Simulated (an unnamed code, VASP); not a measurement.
## InAs in VASP and in the unnamed code

File POSCAR:

```
InAs
1.0
    0.0000000000      3.1923375885      2.7134869503
    3.1923375885      0.0000000000      2.7134869503
    3.1923375885      3.1923375885      0.0000000000
In As
1 1
Direct
    0.0000000000      0.0000000000      0.0000000000
    0.7500000000      0.7500000000      0.7500000000
```

INCAR.step1

```
SYSTEM = InAs
ALGO     = Normal         ! electronic algorithm
EDIFF    = 1E-4           ! SCF threshold, eV
ENCUT    = 520            ! plane-wave cutoff, eV
GGA      = PE             ! functional
ISMEAR   = 0              ! smearing method
LASPH    = .True.         ! aspherical terms in the spheres
LCHARG   = .False.        ! write CHGCAR
LREAL    = .False.        ! projectors in reciprocal space
LWAVE    = .True.         ! write WAVECAR
NBANDS   = 16             ! bands
NELM     = 100            ! most SCF steps
PREC     = Accurate       ! precision mode
SIGMA    = 0.03           ! smearing width, eV
```

File INCAR.step2:

```
SYSTEM = InAs
ALGO     = Normal         ! electronic algorithm
EDIFF    = 1E-6           ! SCF threshold, eV
ENCUT    = 520            ! plane-wave cutoff, eV
ISIF     = 2              ! what is computed and relaxed
ISMEAR   = 0              ! smearing method
ISTART   = 1            
LASPH    = .True.         ! aspherical terms in the spheres
LCHARG   = .False.        ! write CHGCAR
LMIXTAU  = .True.       
LREAL    = .False.        ! projectors in reciprocal space
LWAVE    = .False.        ! write WAVECAR
METAGGA  = R2SCAN         ! meta-GGA
NBANDS   = 16             ! bands
NELM     = 100            ! most SCF steps
PREC     = Accurate       ! precision mode
SIGMA    = 0.03           ! smearing width, eV
```

File KPOINTS:

```
k-points
0
Gamma
  10 10 10
  0 0 0
```

Input for the unnamed code:

```yaml
crystal:
  lattice:
    - [0.0, 3.1923375885, 2.7134869503]
    - [3.1923375885, 0.0, 2.7134869503]
    - [3.1923375885, 3.1923375885, 0.0]
  atoms:
    - { symbol: In, position: [0.0, 0.0, 0.0] }
    - { symbol: As, position: [0.75, 0.75, 0.75] }
basis:
  ecutwfc: 500
kpoints:
  mp_grid: { grid: [10, 10, 10] }
hamiltonian:
  xc: r2scan
scf:
  occupations: { method: gaussian, width: 0.03 }
output:
  forces: true
  stress: true
  eigenvalues: true
```

Alike in both runs: task single point; functional r2SCAN; k mesh 10 × 10 × 10; occupations gaussian, width 0.03 eV; no spin polarisation.

|  | VASP | unnamed code |
| --- | --- | --- |
| version | VASP 6.6.1 | unnamed code |
| potentials or method | VASP PAW PBE potentials, release 64 (In_d, As) | scalar-relativistic, plane waves, PAW |
| plane-wave cutoff (eV) | 520 | 500 |
| valence electrons in the cell | 18 | 28 |

```tsv
	VASP	unnamed code	unnamed code less VASP
gap on the k mesh at the Fermi level (eV)	0.27	0.27	-0.002
least direct gap on the mesh (eV)	0.27	0.27	-0.002
pressure (GPa)	1.3	1.3	0.00
traceless stress, the component that is largest in VASP (GPa)	2.77	2.76	-0.007
```

VASP's potentials were made for PBE, not for r2SCAN. VASP's potentials hold 18 valence electrons a cell and the unnamed code's 28, so a difference there can come from the potentials and not from the codes.

Run times:

|  | VASP | unnamed code |
| --- | --- | --- |
| wall time | not given | 6 s |
| run on | 1 core | 1 thread |
| processor | Intel Xeon 6975P-C (Granite Rapids) | AMD EPYC 9R45 (Zen 5) |
| launch command | `mpirun -np 1 vasp_std > vasp.out` | `dft run input.yaml --threads 1 --pin off --max-ram 2560MiB --backend cpu --events-out ev --progress --plain --runs-dir out` |

Each time is that of a single run on a shared host, so it is rough. A run may also have computed things that aren't shown. The unnamed code was a development build.
